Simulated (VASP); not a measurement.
# Sb10Se3 (P1) in VASP: notebook

Sb10Se3 is run at these levels: PBE; tasks: single point.

Program: VASP 6.6.1. These are calculated values, not measurements. Logs are shortened: lines on timing, memory, paths and dates and some standing lists are left out, and cuts for length are marked.

**1. The cell of the first run**

The typed cell holds 13 atoms: a = 4.208 Å, b = 4.209 Å, c = 24.887 Å, α = 84.95°, β = 94.60°, γ = 119.97°.

**2. Single point, PBE**

Input file INCAR:

```
PREC = Accurate
ENCUT = 400
EDIFF = 1E-6
ISMEAR = -1
SIGMA = 0.05
LREAL = False
LASPH = True
NELM = 120
ALGO = Normal
ISIF = 2
LWAVE = False
LCHARG = True
GGA = PE
LELF = True
LVHAR = True
NBANDS = 46
GGA_COMPAT = False
```

Input file KPOINTS:

```
regular mesh
0
Gamma
  4 4 1
```

Input file POSCAR:

```
Sb10Se3
1.0
    4.2082810000      0.0010100000      0.0092540000
   -2.1032660000      3.6457490000      0.0073100000
   -2.0495420000      1.2958020000     24.7690650000
Se Sb
3 10
Direct
    0.9726568353      0.9762852742      1.0009195498
    0.4169793233      0.6679353289      0.1462509653
    0.6446000482      0.4210813202      0.8510745871
    0.7552672126      0.3286537265      0.0860379792
    0.2962079957      0.6884359907      0.9188811295
    0.0990252583      0.9478862002      0.2327267732
    0.9630897903      0.0856933038      0.7663871506
    0.8088677856      0.2447293324      0.3085635960
    0.2695294952      0.7965323017      0.6951184925
    0.4586608859      0.5065711582      0.3885033818
    0.5006472988      0.4944126882      0.6049371607
    0.1562000658      0.8085904877      0.4511378095
    0.8505643840      0.1813047276      0.5440741723
```

Potentials or basis: VASP PAW PBE potentials, release 64 (Se, Sb).

The run is started by

```bash
> cat potpaw_PBE.64/Se/POTCAR potpaw_PBE.64/Sb/POTCAR > POTCAR
> mpirun -np 1 vasp_std > vasp.out
```

OUTCAR:

```text
PREC = Accurate
   ENCUT = 400
   EDIFF = 1E-6
   ISMEAR = -1
   LREAL = False
   LASPH = True
   NELM = 120
   ISIF = 2
   GGA = PE

 ion  position               nearest neighbor table
   1  0.973  0.976  0.001-   4 3.09   4 3.12   5 3.13   5 3.17   5 3.21
   2  0.417  0.668  0.146-   4 2.77   4 2.79   4 3.01   6 3.21   6 3.21
   3  0.645  0.421  0.851-   5 2.85   5 2.94   5 3.08   7 3.12   7 3.19
   4  0.755  0.329  0.086-   2 2.77   2 2.79   2 3.01   1 3.09   1 3.12
   5  0.296  0.688  0.919-   3 2.85   3 2.94   3 3.08   1 3.13   1 3.17   1 3.21
   6  0.099  0.948  0.233-   8 2.99   8 3.10   8 3.14   2 3.21   2 3.21
   7  0.963  0.086  0.766-   9 2.93   9 3.02   9 3.06   3 3.12   3 3.19
   8  0.809  0.245  0.309-   6 2.99  10 3.03   6 3.10  10 3.13   6 3.14  10 3.25
   9  0.270  0.797  0.695-   7 2.93   7 3.02   7 3.06  11 3.11  11 3.31  11 3.51
  10  0.459  0.507  0.389-  12 2.82  12 2.91  12 2.92   8 3.03   8 3.13   8 3.25
  11  0.501  0.494  0.605-  13 2.76  13 2.86  13 2.97   9 3.11   9 3.31   9 3.51
  12  0.156  0.809  0.451-  10 2.82  10 2.91  10 2.92  13 3.16  13 3.37  13 3.55
  13  0.851  0.181  0.544-  11 2.76  11 2.86  11 2.97  12 3.16  12 3.37  12 3.55

  LATTYP: Found a triclinic cell.
 ALAT       =     4.2089508282
 B/A-ratio  =     0.9998433025
 C/A-ratio  =     5.9095655311
 COS(alpha) =     0.0043263972
 COS(beta)  =     0.0811858093
 COS(gamma) =     0.4994997273

  Lattice vectors:

 A1 = (   2.1032660000,  -3.6457490000,  -0.0073100000)
 A2 = (   4.2082810000,   0.0010100000,   0.0092540000)
 A3 = (   0.0537240000,  -2.3499470000,  24.7617550000)

Analysis of symmetry for initial positions (statically):
=====================================================================
 Subroutine PRICEL returns:
 Original cell was already a primitive cell.

 Routine SETGRP: Setting up the symmetry group for a
 triclinic supercell.

 Subroutine GETGRP returns: Found  1 space group operations
 (whereof  1 operations were pure point group operations)
 out of a pool of  2 trial point group operations.

The static configuration has the point symmetry C_1 .

Analysis of symmetry for dynamics (positions and initial velocities):
=====================================================================
 Subroutine PRICEL returns:
 Original cell was already a primitive cell.

 Routine SETGRP: Setting up the symmetry group for a
 triclinic supercell.

 Subroutine GETGRP returns: Found  1 space group operations
 (whereof  1 operations were pure point group operations)
 out of a pool of  2 trial point group operations.

The dynamic configuration has the point symmetry C_1 .

 Subroutine INISYM returns: Found  1 space group operations
 (whereof  1 operations are pure point group operations),
 and found     1 'primitive' translations

----------------------------------------------------------------------------------------

                                     Primitive cell

  volume of cell :     380.0720

  direct lattice vectors                    reciprocal lattice vectors
     4.208281000  0.001010000  0.009254000     0.237566367  0.137029172  0.012488948
    -2.103266000  3.645749000  0.007310000    -0.000034271  0.274301067 -0.014352989
    -2.049542000  1.295802000 24.769065000    -0.000088747 -0.000132149  0.040372511

  length of vectors
     4.208291296  4.208950828 24.887472877     0.274537332  0.274676327  0.040372825

  position of ions in fractional coordinates (direct lattice)
     0.972656835  0.976285274  0.000919550
     0.416979323  0.667935329  0.146250965
     0.644600048  0.421081320  0.851074587
     0.755267213  0.328653727  0.086037979
     0.296207996  0.688435991  0.918881130
     0.099025258  0.947886200  0.232726773
     0.963089790  0.085693304  0.766387151
     0.808867786  0.244729332  0.308563596
     0.269529495  0.796532302  0.695118493
     0.458660886  0.506571158  0.388503382
     0.500647299  0.494412688  0.604937161
     0.156200066  0.808590488  0.451137809
     0.850564384  0.181304728  0.544074172

  ion indices of the primitive-cell ions
   primitive index   ion index
                 1           1
                 2           2
                 3           3
                 4           4
                 5           5
                 6           6
                 7           7
                 8           8
                 9           9
                10          10
                11          11
                12          12
                13          13

----------------------------------------------------------------------------------------

 KPOINTS: regular mesh

Automatic generation of k-mesh.
 Grid dimensions read from file:
 generate k-points for:    4    4    1

 Generating k-lattice:

  Cartesian coordinates                     Fractional coordinates (reciprocal lattice)
     0.059391592  0.034257293  0.003122237     0.250000000  0.000000000  0.000000000
[... 75 lines left out ...]
 non-spin polarized calculation
  energy-cutoff  :      400.00
  volume of cell :      380.07
 maximum number of plane-waves:      6938
   NGX = 13   NGY = 13   NGZ = 81

 number of electron      67.9999997 magnetization

 Free energy of the ion-electron system (eV)
  ---------------------------------------------------
  ext. energy  EPLUGINS =         0.00000000
  ---------------------------------------------------
  free energy    TOTEN  =       -52.03911991 eV

  energy without entropy =      -52.01546645  energy(sigma->0) =      -52.02729318

 E-fermi :   6.3430     XC(G=0):  -9.4797

 val. band max:        6.2357123491   @ k =   0.0000   0.5000  -0.0000
 cond. band min:       6.3661756006   @ k =   0.0000   0.0000   0.0000
 fundamental gap:      0.1304632515
 Fermi energy:         6.3429798465

 k-point     1 :       0.0000    0.0000    0.0000
  band No.  band energies     occupation
      1      -8.0538      2.00000
      2      -7.5896      2.00000
      3      -6.5768      2.00000
      4      -6.3714      2.00000
      5      -5.8974      2.00000
      6      -4.8701      2.00000
[... 38 lines left out ...]
     45       8.2605      0.00000
     46       8.3730      0.00000

 k-point     2 :       0.2500   -0.0000   -0.0000
  band No.  band energies     occupation
      1      -7.6659      2.00000
      2      -7.2228      2.00000
      3      -6.3701      2.00000
      4      -5.7222      2.00000
      5      -5.2632      2.00000
      6      -4.3213      2.00000
[... 38 lines left out ...]
     45       8.7381      0.00000
     46       9.1784      0.00000

 k-point     3 :       0.5000   -0.0000   -0.0000
  band No.  band energies     occupation
      1      -7.1337      2.00000
      2      -6.7320      2.00000
      3      -6.1745      2.00000
      4      -4.1861      2.00000
      5      -3.9096      2.00000
      6      -3.6165      2.00000
[... 38 lines left out ...]
     45       8.9900      0.00000
     46       9.3365      0.00000

 k-point     4 :       0.0000    0.2500   -0.0000
  band No.  band energies     occupation
      1      -7.6659      2.00000
      2      -7.2497      2.00000
      3      -6.3499      2.00000
      4      -5.7294      2.00000
      5      -5.2757      2.00000
      6      -4.3320      2.00000
[... 234 lines left out ...]
     45       8.9539      0.00000
     46       9.3589      0.00000

 k-point     9 :       0.2500    0.5000   -0.0000
  band No.  band energies     occupation
      1      -7.2202      2.00000
      2      -6.8115      2.00000
      3      -6.0889      2.00000
      4      -4.5423      2.00000
      5      -4.1616      2.00000
      6      -3.3744      2.00000
[... 38 lines left out ...]
     45       9.3439      0.00000
     46       9.7548      0.00000

 k-point    10 :       0.5000    0.5000   -0.0000
  band No.  band energies     occupation
      1      -7.2651      2.00000
      2      -6.7791      2.00000
      3      -6.1022      2.00000
      4      -4.3967      2.00000
      5      -3.9407      2.00000
      6      -3.4881      2.00000
[... 38 lines left out ...]
     45       8.7508      0.00000
     46       9.0057      0.00000

------------------------ aborting loop because EDIFF is reached ----------------------------------------

  FORCE on cell =-STRESS in cart. coord.  units (eV):
  Direction    XX          YY          ZZ          XY          YZ          ZX
  --------------------------------------------------------------------------------------
  -------------------------------------------------------------------------------------
  Total        4.9633294      3.5722816     -1.7772318     -0.3253647      0.7381597      0.0168102
  in kB       20.9227044     15.0588013     -7.4918454     -1.3715610      3.1116809      0.0708625
  external PRESSURE =       9.4965534 kB  Pullay stress =       0.0000000 kB

 VOLUME and BASIS-vectors are now :
 -----------------------------------------------------------------------------
  energy-cutoff  :      400.00
  volume of cell :      380.07
      direct lattice vectors                 reciprocal lattice vectors
     4.208281000  0.001010000  0.009254000     0.237566367  0.137029172  0.012488948
    -2.103266000  3.645749000  0.007310000    -0.000034271  0.274301067 -0.014352989
    -2.049542000  1.295802000 24.769065000    -0.000088747 -0.000132149  0.040372511

 POSITION                                       TOTAL-FORCE (eV/Angst)
 -----------------------------------------------------------------------------------
      2.03794      3.56147      0.03891         0.045639      0.289828     -0.159913
      0.05017      2.62506      3.63124         0.194811     -0.414681     -0.090799
      0.08270      2.63863     21.08937        -0.086708     -0.295235      0.787216
      2.31079      1.31044      2.14047        -0.192787      0.196885     -0.879058
     -2.08472      3.70085     22.76760         0.136902      0.118268      0.260123
     -2.05391      3.75742      5.77227         0.258400     -0.129723      1.464559
      2.30197      1.30647     18.99223        -0.476139      0.235887     -0.987924
      2.25680      1.29288      7.65211        -0.360575     -0.073328     -1.929475
     -1.96574      3.80496     17.22575         0.142497     -0.089677      1.100211
      0.06847      2.35072      9.63081         0.447349      0.077458      0.172827
     -0.17286      2.58689     14.99198         1.057495     -0.128131      0.552147
     -1.96797      3.53266     11.18162        -0.433879      0.385939      0.252393
      2.08298      1.36686     13.48540        -0.733005     -0.173490     -0.542309
 -----------------------------------------------------------------------------------
    total drift:                               -0.000025     -0.000264      0.000103

  FREE ENERGIE OF THE ION-ELECTRON SYSTEM (eV)
  ---------------------------------------------------
  free  energy   TOTEN  =       -52.0391199132 eV

  energy  without entropy=      -52.0154664540  energy(sigma->0) =      -52.02729318
```

Run time: 4.4 min. Hardware: 1 thread of Intel Xeon 8481C, shared host; peak memory 0.38 GiB.

What came out:

- Free energy: -52.0391 eV
- Pressure: 0.9 GPa
- Largest force: 1.964 eV/Å
- Band gap on the k mesh: zero (bands 34 and 35 overlap by 0.14 eV)

Forces in eV/Å, atoms in the order of the input:
```
Se   0.046  0.290 -0.160
Se   0.195 -0.415 -0.091
Se  -0.087 -0.295  0.787
Sb  -0.193  0.197 -0.879
Sb   0.137  0.118  0.260
Sb   0.258 -0.130  1.465
Sb  -0.476  0.236 -0.988
Sb  -0.361 -0.073 -1.929
Sb   0.142 -0.090  1.100
Sb   0.447  0.077  0.173
Sb   1.057 -0.128  0.552
Sb  -0.434  0.386  0.252
Sb  -0.733 -0.173 -0.542
```

Caveat: the k points lie up to 0.43 Å⁻¹ apart; spin-orbit coupling is left out, which moves the levels of the heavy elements; forces of over 1 eV/Å act on the atoms, so gaps and moduli don't describe the material at rest.

**3. Single point, PBE**

INCAR is that of step 2.

KPOINTS is that of step 2.

Input file POSCAR:

```
Sb10Se3
1.0
    4.2082810000      0.0010100000      0.0092540000
   -2.1032660000      3.6457490000      0.0073100000
   -2.0495420000      1.2958020000     24.7690650000
Se Sb
3 10
Direct
    0.9629858436      0.9668987246      1.0014534057
    0.4347462786      0.6735024569      0.1432240399
    0.6503859200      0.4179862547      0.8554240077
    0.7402607313      0.3170137283      0.0828682575
    0.2960076608      0.6928915719      0.9172962204
    0.1152673451      0.9482845887      0.2361101380
    0.9581903447      0.0934586989      0.7646502088
    0.8069411646      0.2348895228      0.3037576317
    0.2854671456      0.8068913002      0.7017133231
    0.4670594164      0.4841787343      0.3871672784
    0.5106390230      0.5073821615      0.6062602518
    0.1427883437      0.8241025230      0.4529795714
    0.8264350659      0.1782018357      0.5423607437
```

Potentials or basis: VASP PAW PBE potentials, release 64 (Se, Sb).

The run is started by

```bash
> cat potpaw_PBE.64/Se/POTCAR potpaw_PBE.64/Sb/POTCAR > POTCAR
> mpirun -np 1 vasp_std > vasp.out
```

It took 5.8 min on 1 thread of Intel Xeon 8481C, shared host; peak memory 0.38 GiB.

The run converged. Its results:

| Quantity | Value |
| --- | --- |
| Free energy | -52.4738 eV |
| Pressure | 1.5 GPa |
| Largest force | 0.995 eV/Å |
| Band gap on the k mesh | zero (bands 34 and 35 overlap by 0.15 eV) |

Forces in eV/Å, atoms in the order of the input:
```
Se   0.180  0.435 -0.168
Se  -0.053 -0.659  0.061
Se  -0.264 -0.352  0.254
Sb  -0.025  0.340 -0.791
Sb   0.212  0.164  0.693
Sb   0.362 -0.437  0.356
Sb  -0.152  0.479  0.194
Sb  -0.431  0.287 -0.850
Sb  -0.098 -0.396 -0.157
Sb  -0.365  0.695  0.491
Sb   0.314 -0.462  0.035
Sb   0.317 -0.257 -0.328
Sb   0.002  0.163  0.209
```

Stress tensor (GPa, compression positive):
```
 2.09 -0.13  0.13
-0.13  2.01 -0.33
 0.13 -0.33  0.44
```

Levels at points of the mesh, in eV from the Fermi level:
| k point | band 32 | band 33 | band 34 | band 35 | band 36 | band 37 |
| --- | --- | --- | --- | --- | --- | --- |
| (0.00, 0.00, 0.00) | -0.53 | -0.46 | 0.07 | 0.35 | 0.49 | 0.71 |
| (0.50, 0.00, 0.00) | -1.47 | -1.41 | -0.25 | -0.08 | 0.65 | 0.70 |
| (0.00, 0.50, 0.00) | -1.48 | -1.37 | -0.22 | -0.08 | 0.70 | 0.76 |
| (0.50, 0.50, 0.00) | -1.59 | -0.87 | -0.75 | 0.09 | 0.56 | 0.66 |

Caveat: the k points lie up to 0.43 Å⁻¹ apart; spin-orbit coupling is left out, which moves the levels of the heavy elements.

**4. Single point, PBE**

Input file INCAR:

```
SYSTEM = Sb10Se3
PREC = Accurate ; ENCUT = 400
EDIFF = 1E-6 ; ISMEAR = -1
SIGMA = 0.05 ; LREAL = .False.
LASPH = .True. ; NELM = 120
ALGO = Normal ; ISIF = 2
LWAVE = .False. ; LCHARG = .True.
GGA = PE ; LELF = .True.
LVHAR = .True. ; NBANDS = 46
GGA_COMPAT = .False.
```

Input file KPOINTS:

```
regular mesh
0
Gamma
  4 4 1
  0 0 0
```

Input file POSCAR:

```
Sb10Se3
1.0
    4.2082810000      0.0010100000      0.0092540000
   -2.1032660000      3.6457490000      0.0073100000
   -2.0495420000      1.2958020000     24.7690650000
Se Sb
3 10
Direct
    0.9642928305      0.9706324393      1.0011929441
    0.4419181082      0.6603589476      0.1402982012
    0.6450277484      0.4043651880      0.8609506255
    0.7270199882      0.3121366810      0.0775787636
    0.3012839836      0.6996026614      0.9176548579
    0.1328438770      0.9400259829      0.2404086740
    0.9557609253      0.1097631999      0.7633663208
    0.8005928686      0.2313049917      0.2966783960
    0.2955102610      0.8102600131      0.7079576216
    0.4767890716      0.4740378094      0.3871722480
    0.5220299650      0.5120417404      0.6076415121
    0.1316321212      0.8357083757      0.4539189448
    0.8035695001      0.1773502946      0.5412684466
```

The run is started by

```bash
> cat potpaw_PBE.64/Se/POTCAR potpaw_PBE.64/Sb/POTCAR > POTCAR
> mpirun -np 1 vasp_std > vasp.out
```

Wall time 4 min (1 thread of Intel Xeon 8481C, shared host); peak memory 0.38 GiB.

It converged, with:

```
Free energy            : -52.1924 eV
Pressure               : 2.9 GPa
Largest force          : 1.732 eV/Å
Band gap on the k mesh : zero (bands 34 and 35 overlap by 0.17 eV)
```

Forces on the atoms (eV/Å):
```
Se   0.342  0.413 -0.260
Se  -0.243 -0.517 -0.100
Se  -0.294 -0.229 -0.319
Sb   0.028  0.221 -0.214
Sb   0.195  0.104  1.039
Sb  -0.097 -0.644 -1.523
Sb   0.493  0.403  1.518
Sb   0.041  0.558  1.175
Sb  -0.661 -0.403 -1.549
Sb  -0.723  0.890  0.202
Sb  -0.279 -0.447 -0.245
Sb   0.627 -0.531 -0.389
Sb   0.570  0.182  0.665
```

Stress tensor (GPa, compression positive):
```
 3.53  0.11  0.51
 0.11  3.35 -0.57
 0.51 -0.57  1.96
```

Levels at points of the mesh, in eV from the Fermi level:
```
           k point  band 31  band 32  band 33  band 34  band 35  band 36  band 37  band 38
(0.00, 0.00, 0.00)    -0.63    -0.52    -0.30     0.06     0.35     0.50     0.58     0.68
(0.50, 0.00, 0.00)    -1.69    -1.46    -1.44    -0.31    -0.06     0.76     0.79     0.96
(0.00, 0.50, 0.00)    -1.62    -1.44    -1.32    -0.28    -0.11     0.80     0.88     0.97
(0.50, 0.50, 0.00)    -1.77    -1.68    -0.87    -0.76     0.16     0.51     0.61     0.99
```

Caveat: the k points lie up to 0.43 Å⁻¹ apart; spin-orbit coupling is left out, which moves the levels of the heavy elements; forces of over 1 eV/Å act on the atoms, so gaps and moduli don't describe the material at rest.

**5. The runs side by side**

| cell | gap on the mesh (eV) | pressure (GPa) | largest force (eV/Å) |
| --- | --- | --- | --- |
| as given, atomic positions A | none | 0.9 | 1.96 |
| as given, atomic positions B | none | 1.5 | 1.00 |
| as given, atomic positions C | none | 2.9 | 1.73 |

Alike in all rows: task single point; level PBE; potentials or basis VASP PAW PBE potentials, release 64 (Se, Sb); no spin polarisation; k mesh 4 × 4 × 1; cutoff (eV) 400; smearing fermi-dirac 0.05 eV.

Caveats: all runs use coarse meshes; spin-orbit coupling is left out, which moves the levels of the heavy elements; forces of over 1 eV/Å act on the atoms, so gaps and moduli don't describe the material at rest (at least some runs).

Absolute energies hang on the potentials; compare differences alone.

The gap in the log of VASP goes by the Fermi energy; the results here count the filled bands.